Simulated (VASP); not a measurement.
Set up this calculation in VASP 6.6.1, as the native input.

| Quantity | Value |
| --- | --- |
| Task | single point |
| Functional | PBEsol |
| Potentials or basis | VASP PAW PBE potentials, release 64 (Zn) |
| Cutoff | 520 eV |
| k mesh | 18 × 18 × 8 |
| Occupations | fermi-dirac, width 0.15 eV |
| Spin | no spin polarisation |
| Dipole correction | no |
| Further INCAR settings | ALGO = Normal; EDIFF = 1e-07; NBANDS = 19 |

The structure of Zn lies in POSCAR:

```
Zn
1.0
    2.6029652207      0.0000000000      0.0000000000
   -1.3014826103      2.2542340063      0.0000000000
    0.0000000000      0.0000000000      4.8433558194
Zn
2
Direct
    0.3333333333      0.6666666667      0.2500000000
    0.6666666667      0.3333333333      0.7500000000
```

One way to write it, as run:

INCAR

```
SYSTEM = Zn
PREC = Accurate
ENCUT = 520
EDIFF = 1E-7
ISMEAR = -1
SIGMA = 0.15
LREAL = .False.
LASPH = .True.
NELM = 60
ALGO = Normal
ISIF = 2
LWAVE = .False.
LCHARG = .False.
GGA = PS
NBANDS = 19
```

KPOINTS

```
Automatic mesh
0
Gamma
  18 18 8
  0 0 0
```

Potentials or basis: VASP PAW PBE potentials, release 64 (Zn).

Run with:

```bash
$ cat potpaw_PBE.64/Zn/POTCAR > POTCAR
$ mpirun -np 1 vasp_std > vasp.out
```

It gave:

- Pressure: 0.5 GPa
- Band gap on the k mesh: zero (bands 12 and 13 overlap by 4.68 eV)

Caveat: the PAW data sets were made with another functional, which shifts forces and pressure a little.

It took 32 s on 1 thread of Intel(R) Xeon(R) 6975P-C (Granite Rapids) (shared host), peak memory 0.19 GiB.
